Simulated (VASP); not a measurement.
# Cd2HgSe3 (P1) in VASP: relaxation of cell and atoms with PBE

Aim: the relaxation of cell and atoms of Cd2HgSe3 with PBE.

All numbers are computed with VASP 6.6.1; they aren't measurements. Logs are shortened: lines on timing, memory, paths and dates and some standing lists are left out, and cuts for length are marked.

**1. The cell of the first run**

The typed cell holds 12 atoms: a = 4.397 Å, b = 4.476 Å, c = 21.535 Å, α = 89.31°, β = 88.74°, γ = 121.05°.

**2. Relaxation of cell and atoms, PBE**

INCAR

```
SYSTEM = Cd2HgSe3
PREC = Accurate
ENCUT = 550
EDIFF = 1E-7
ISMEAR = 0
SIGMA = 0.2
LREAL = .FALSE.
LASPH = .TRUE.
NELM = 120
ALGO = Normal
ISIF = 3
LWAVE = .FALSE.
LCHARG = .FALSE.
GGA = PE
IBRION = 2
NSW = 80
EDIFFG = -0.025
GGA_COMPAT = .FALSE.
NELMIN = 4
KPAR = 8
```

KPOINTS

```
Automatic mesh
0
G
  6 6 1
  0 0 0
```

POSCAR

```
Cd2HgSe3
1.0
    4.3959114821     -0.0637296893      0.0488506274
   -2.2531472710      3.8672849302      0.0270223956
    0.2391991362      0.2908873749     21.5318630074
Cd Hg Se
4 2 6
Direct
    0.6721160813      0.3261235945      0.5076667532
    0.7257488915      0.3729170755      0.8321448681
    0.3189832509      0.6737740705      0.3293598754
    0.3398109554      0.6194466856      0.9957321297
    0.6544168852      0.3332815970      0.1644297107
    0.3357797631      0.6672337997      0.6672523570
    0.6645499331      0.3390880227      0.2909024718
    0.6285650245      0.3043950168      0.6241439879
    0.6512487103      0.3205901712      0.9601748932
    0.3467668236      0.6845624560      0.1324031272
    0.3269302586      0.6822875070      0.4544040542
    0.3350834225      0.6763000036      0.7931077715
```

Potentials or basis: VASP PAW PBE potentials, release 64 (Cd, Hg, Se).

The run is started by

```bash
$ cat potpaw_PBE.64/Cd/POTCAR potpaw_PBE.64/Hg/POTCAR potpaw_PBE.64/Se/POTCAR > POTCAR
$ mpirun -np 8 vasp_std > vasp.out
```

OUTCAR:

```text
SYSTEM = Cd2HgSe3
   PREC = Accurate
   ENCUT = 550
   EDIFF = 1E-7
   ISMEAR = 0
   LREAL = .FALSE.
   LASPH = .TRUE.
   NELM = 120
   ISIF = 3
   GGA = PE
   IBRION = 2
   NSW = 80
   EDIFFG = -0.025
   NELMIN = 4

 ion  position               nearest neighbor table
   1  0.672  0.326  0.508-   8 2.51  11 2.69  11 2.75  11 2.95
   2  0.726  0.373  0.832-  12 2.42   9 2.76  12 2.82  12 2.83
   3  0.319  0.674  0.329-   7 2.63   7 2.66  11 2.69   7 2.75
   4  0.340  0.619  0.996-   9 2.47   9 2.74   9 2.79  10 2.96
   5  0.654  0.333  0.164-  10 2.60  10 2.64  10 2.68   7 2.73
   6  0.336  0.667  0.667-   8 2.60   8 2.70  12 2.71   8 2.85
   7  0.665  0.339  0.291-   3 2.63   3 2.66   5 2.73   3 2.75
   8  0.629  0.304  0.624-   1 2.51   6 2.60   6 2.70   6 2.85
   9  0.651  0.321  0.960-   4 2.47   4 2.74   2 2.76   4 2.79
  10  0.347  0.685  0.132-   5 2.60   5 2.64   5 2.68   4 2.96
  11  0.327  0.682  0.454-   1 2.69   3 2.69   1 2.75   1 2.95
  12  0.335  0.676  0.793-   2 2.42   6 2.71   2 2.82   2 2.83

  LATTYP: Found a triclinic cell.
 ALAT       =     4.3662601446
 B/A-ratio  =     1.0069589690
 C/A-ratio  =     4.9321743489
 COS(alpha) =     0.0220189217
 COS(beta)  =     0.0345922259
 COS(gamma) =     0.4782392591

  Lattice vectors:

 A1 = (  -2.1427642111,  -3.8035552409,  -0.0758730230)
 A2 = (  -4.3959114821,   0.0637296893,  -0.0488506274)
 A3 = (  -0.2391991362,  -0.2908873749, -21.5318630074)

Analysis of symmetry for initial positions (statically):
=====================================================================
 Subroutine PRICEL returns:
 Original cell was already a primitive cell.

 Routine SETGRP: Setting up the symmetry group for a
 triclinic supercell.

 Subroutine GETGRP returns: Found  1 space group operations
 (whereof  1 operations were pure point group operations)
 out of a pool of  2 trial point group operations.

The static configuration has the point symmetry C_1 .

Analysis of symmetry for dynamics (positions and initial velocities):
=====================================================================
 Subroutine PRICEL returns:
 Original cell was already a primitive cell.

 Routine SETGRP: Setting up the symmetry group for a
 triclinic supercell.

 Subroutine GETGRP returns: Found  1 space group operations
 (whereof  1 operations were pure point group operations)
 out of a pool of  2 trial point group operations.

The dynamic configuration has the point symmetry C_1 .

 Subroutine INISYM returns: Found  1 space group operations
 (whereof  1 operations are pure point group operations),
 and found     1 'primitive' translations

----------------------------------------------------------------------------------------

                                     Primitive cell

  volume of cell :     362.8429

  direct lattice vectors                    reciprocal lattice vectors
     4.395911482 -0.063729689  0.048850627     0.229471179  0.133724325 -0.004355778
    -2.253147271  3.867284930  0.027022396     0.003821017  0.260830453 -0.003566169
     0.239199136  0.290887375 21.531863007    -0.000525410 -0.000630729  0.046457157

  length of vectors
     4.396644813  4.475856964 21.535156286     0.265627916  0.260882815  0.046464409

  position of ions in fractional coordinates (direct lattice)
     0.672116081  0.326123594  0.507666753
     0.725748891  0.372917075  0.832144868
     0.318983251  0.673774071  0.329359875
     0.339810955  0.619446686  0.995732130
     0.654416885  0.333281597  0.164429711
     0.335779763  0.667233800  0.667252357
     0.664549933  0.339088023  0.290902472
     0.628565024  0.304395017  0.624143988
     0.651248710  0.320590171  0.960174893
     0.346766824  0.684562456  0.132403127
     0.326930259  0.682287507  0.454404054
     0.335083422  0.676300004  0.793107771

  ion indices of the primitive-cell ions
   primitive index   ion index
                 1           1
                 2           2
                 3           3
                 4           4
                 5           5
                 6           6
                 7           7
                 8           8
                 9           9
                10          10
                11          11
                12          12

----------------------------------------------------------------------------------------

 KPOINTS: Automatic mesh

Automatic generation of k-mesh.
 Grid dimensions read from file:
 generate k-points for:    6    6    1

 Generating k-lattice:

  Cartesian coordinates                     Fractional coordinates (reciprocal lattice)
     0.038245197  0.022287387 -0.000725963     0.166666667  0.000000000  0.000000000
     0.000636836  0.043471742 -0.000594362     0.000000000  0.166666667  0.000000000
    -0.000525410 -0.000630729  0.046457157     0.000000000  0.000000000  1.000000000

  Length of vectors
     0.044271319  0.043480469  0.046464409

  Shift w.r.t. Gamma in fractional coordinates (k-lattice)
     0.000000000  0.000000000  0.000000000

 Subroutine IBZKPT returns following result:
 ===========================================

 Found     20 irreducible k-points:

 Following reciprocal coordinates:
            Coordinates               Weight
  0.000000  0.000000  0.000000      1.000000
  0.166667 -0.000000 -0.000000      2.000000
  0.333333  0.000000 -0.000000      2.000000
  0.500000 -0.000000  0.000000      1.000000
  0.000000  0.166667  0.000000      2.000000
  0.166667  0.166667  0.000000      2.000000
[... 12 lines left out ...]
  0.333333  0.500000  0.000000      2.000000
  0.500000  0.500000  0.000000      1.000000
   k-points           NKPTS =     20   k-points in BZ     NKDIM =     20   number of bands    NBANDS=     64
   number of dos      NEDOS =    301   number of ions     NIONS =     12
   total plane-waves  NPLWV = 217728
   dimension x,y,z NGX =    36 NGY =   36 NGZ =  168
   dimension x,y,z NGXF=    72 NGYF=   72 NGZF=  336
   ions per type =               4   2   6
   NGX,Y,Z   is equivalent  to a cutoff of  13.61, 13.37, 12.97 a.u.
   NGXF,Y,Z  is equivalent  to a cutoff of  27.22, 26.74, 25.94 a.u.
 SYSTEM =  Cd2HgSe3
   PREC   = accura    normal or accurate (medium, high low for compatibility)
   ISTART =      0    job   : 0-new  1-cont  2-samecut
   ICHARG =      2    charge: 1-file 2-atom 10-const
   ISPIN  =      1    spin polarized calculation?
   LNONCOLLINEAR =      F non collinear calculations
   LSORBIT =      F    spin-orbit coupling
   LASPH  =      T    aspherical Exc in radial PAW
   ENCUT  =  550.0 eV  40.42 Ry    6.36 a.u.   8.41  8.56 41.18*2*pi/ulx,y,z
   NELM   =    120;   NELMIN=  4; NELMDL= -5     # of ELM steps
   EDIFF  = 0.1E-06   stopping-criterion for ELM
   LREAL  =      F    real-space projection
   EDIFFG = -.3E-01   stopping-criterion for IOM
   NSW    =     80    number of steps for IOM
   IBRION =      2    ionic relax: 0-MD 1-quasi-New 2-CG
   NFREE  =      1    steps in history (QN), initial steepest desc. (CG)
   ISIF   =      3    stress and relaxation
   ISYM   =      2    0-nonsym 1-usesym 2-fastsym
   POTIM  = 0.5000    time-step for ionic-motion
   TEBEG  =    0.0;   TEEND  =   0.0 temperature during run
   PSTRESS=    0.0 pullay stress
   NELECT =     108.0000    total number of electrons
   NUPDOWN=      -1.0000    fix difference up-down
   EMIN   =  10.00;   EMAX   =-10.00  energy-range for DOS
   EFERMI =   0.00;   METHOD = LEGACY
   ISMEAR =     0;   SIGMA  =   0.20  broadening in eV -4-tet -1-fermi 0-gaus
   EFERMI_NEDOS =   21; number of points for ismear=-14 and -15
   IALGO  =     38    algorithm
   IMIX   =      4    mixing-type and parameters
     AMIX     =   0.40;   BMIX     =  1.00
     AMIX_MAG =   1.60;   BMIX_MAG =  1.00
  volume/ion in A,a.u.               =      30.24       204.05
  Fermi-wavevector in a.u.,A,eV,Ry     =   1.093058  2.065580 16.255911  1.194776
  Thomas-Fermi vector in A             =   2.229336
   LORBIT       =      0    0 simple, 1 ext, 2 COOP (PROOUT), +10 PAW based schemes
   GGA     = PE    functional components
   LHFCALC =     F    Hartree Fock is set to
   AEXX    =    0.0000 exact exchange contribution
   IVDW    =     0    specifies the selected vdW correction
   LEPSILON=     F    determine dielectric tensor
   LRPA    =     F    only Hartree local field effects (RPA)
 conjugate gradient relaxation of ions
 non-spin polarized calculation
 Gauss-broadening in eV      SIGMA  =   0.20
  energy-cutoff  :      550.00
  volume of cell :      362.84
 maximum number of plane-waves:     10679
 NGX is ok and might be reduce to    36

--------------------------------------- Ionic step        1  -------------------------------------------

 number of electron     108.0000008 magnetization

 Free energy of the ion-electron system (eV)
  ---------------------------------------------------
  ext. energy  EPLUGINS =         0.00000000
  ---------------------------------------------------
  free energy    TOTEN  =       -29.30820416 eV

  energy without entropy =      -29.29645114  energy(sigma->0) =      -29.30232765

------------------------ aborting loop because EDIFF is reached ----------------------------------------

  FORCE on cell =-STRESS in cart. coord.  units (eV):
  Direction    XX          YY          ZZ          XY          YZ          ZX
  --------------------------------------------------------------------------------------
  -------------------------------------------------------------------------------------
  Total        3.1932264      1.5835355      1.6118507      1.5775031     -1.2578910     -2.5224242
  in kB       14.1000828      6.9922952      7.1173244      6.9656585     -5.5543720    -11.1380735
  external PRESSURE =       9.4032341 kB  Pullay stress =       0.0000000 kB
[... 119 lines left out ...]
  FREE ENERGIE OF THE ION-ELECTRON SYSTEM (eV)
  ---------------------------------------------------
  free  energy   TOTEN  =       -29.9039439457 eV

  energy  without entropy=      -29.8910473621  energy(sigma->0) =      -29.89749565

[... ionic steps 4 to 17 ...]

--------------------------------------- Ionic step       18  -------------------------------------------

 number of electron     107.9999996 magnetization

------------------------ aborting loop because EDIFF is reached ----------------------------------------

  FORCE on cell =-STRESS in cart. coord.  units (eV):
  Direction    XX          YY          ZZ          XY          YZ          ZX
  --------------------------------------------------------------------------------------
  -------------------------------------------------------------------------------------
  Total        0.0113699     -0.0192140     -0.0392409     -0.0246061      0.0049734     -0.0439143
  in kB        0.0501773     -0.0847949     -0.1731773     -0.1085913      0.0219487     -0.1938017
  external PRESSURE =      -0.0692649 kB  Pullay stress =       0.0000000 kB
[... 77 lines left out ...]
  energy  without entropy=      -30.0817514384  energy(sigma->0) =      -30.08812303

--------------------------------------- Ionic step       20  -------------------------------------------

 number of electron     107.9999994 magnetization

 Free energy of the ion-electron system (eV)
  ---------------------------------------------------
  ext. energy  EPLUGINS =         0.00000000
  ---------------------------------------------------
  free energy    TOTEN  =       -30.09510089 eV

  energy without entropy =      -30.08237507  energy(sigma->0) =      -30.08873798

 E-fermi :   0.7752     XC(G=0):  -8.6050

 val. band max:        0.6832332367   @ k =   0.0000   0.0000   0.0000
 cond. band min:       1.7666915113   @ k =   0.0000   0.0000   0.0000
 fundamental gap:      1.0834582746
 Fermi energy:         0.7751722207

 k-point     1 :       0.0000    0.0000    0.0000
  band No.  band energies     occupation
      1     -11.8785      2.00000
      2     -11.8326      2.00000
      3     -11.7042      2.00000
      4     -11.6114      2.00000
      5     -11.5430      2.00000
      6     -11.4883      2.00000
[... 1368 lines left out ...]
  FREE ENERGIE OF THE ION-ELECTRON SYSTEM (eV)
  ---------------------------------------------------
  free  energy   TOTEN  =       -30.0951008873 eV

  energy  without entropy=      -30.0823750746  energy(sigma->0) =      -30.08873798

 reached required accuracy - stopping structural energy minimisation
```

Wall time 29 min (8 MPI ranks of Intel Xeon Platinum 8375C at 2.90GHz (Ice Lake), shared host); peak memory 0.83 GiB.

Results:

```yaml
Free_energy: -30.0951 eV
Relaxed_volume: 30.24 Å³/atom
Relaxed_cell: a = 4.407 Å, b = 4.401 Å, c = 21.593 Å, α = 90.05°, β = 90.00°, γ = 119.93°
Space_group_after_relaxing_to_0.1_Å: P6_3mc (No. 186)
Energy_gained_by_relaxing: 65.6 meV/atom
Ionic_steps: 20
Pressure_after_relaxing: 0.0 GPa
Largest_force_after_relaxing: 0.021 eV/Å
Band_gap_on_the_k_mesh: 0.01 eV
```

Forces in eV/Å, atoms in the order of the input:
```
Cd   0.006 -0.003 -0.006
Cd  -0.012 -0.008  0.004
Cd   0.012 -0.002 -0.001
Cd  -0.001  0.012  0.010
Hg  -0.008 -0.010 -0.015
Hg   0.016  0.011  0.008
Se  -0.002 -0.001 -0.007
Se  -0.009 -0.003 -0.010
Se  -0.008  0.004  0.015
Se   0.012  0.006 -0.012
Se  -0.004 -0.001 -0.003
Se  -0.002 -0.006  0.015
```

Step by step:
```tsv
step	energy change (eV)	largest force (eV/Å)	pressure (GPa)	volume (Å³)
1	0.0000	1.9334	0.94	362.84
2	-0.5601	0.8058	-0.85	372.18
3	-0.5957	0.6495	-1.33	376.23
4	-0.7152	0.3815	0.03	363.08
5	-0.7190	0.3879	0.36	360.40
6	-0.7542	0.2549	0.14	361.81
7	-0.7645	0.1758	-0.02	363.10
8	-0.7732	0.0974	-0.03	363.11
9	-0.7758	0.0890	-0.03	363.11
10	-0.7784	0.0491	0.03	362.61
11	-0.7792	0.0638	0.09	362.14
12	-0.7806	0.0543	-0.07	363.46
13	-0.7806	0.0550	-0.09	363.61
14	-0.7818	0.0386	-0.01	362.94
15	-0.7820	0.0527	0.03	362.63
16	-0.7833	0.0469	0.02	362.75
17	-0.7845	0.0531	-0.01	363.02
18	-0.7856	0.0359	-0.01	363.04
19	-0.7863	0.0325	-0.01	363.07
20	-0.7869	0.0211	0.01	362.93
```

Final structure:
```cif
data_structure
_symmetry_space_group_name_H-M 'P 1'
_symmetry_Int_Tables_number 1
_cell_length_a 4.4069
_cell_length_b 4.4011
_cell_length_c 21.5929
_cell_angle_alpha 90.047
_cell_angle_beta 90.004
_cell_angle_gamma 119.932
_cell_volume 362.93
loop_
_atom_site_label
_atom_site_type_symbol
_atom_site_fract_x
_atom_site_fract_y
_atom_site_fract_z
_atom_site_occupancy
Cd1 Cd 0.66420 0.33622 0.49942 1
Cd2 Cd 0.67812 0.33777 0.83323 1
Cd3 Cd 0.32726 0.66911 0.33400 1
Cd4 Cd 0.33562 0.65913 0.99908 1
Hg1 Hg 0.66722 0.33604 0.16758 1
Hg2 Hg 0.32715 0.66210 0.66682 1
Se1 Se 0.66175 0.33565 0.29335 1
Se2 Se 0.66334 0.33045 0.62433 1
Se3 Se 0.67008 0.32676 0.95816 1
Se4 Se 0.33205 0.66755 0.12439 1
Se5 Se 0.33022 0.66900 0.45885 1
Se6 Se 0.34299 0.67022 0.79251 1
```

Caveat: the smearing spreads over this small gap; spin-orbit coupling is left out, which moves the levels of the heavy elements.

The gap in the log of VASP goes by the Fermi energy; the results here count the filled bands.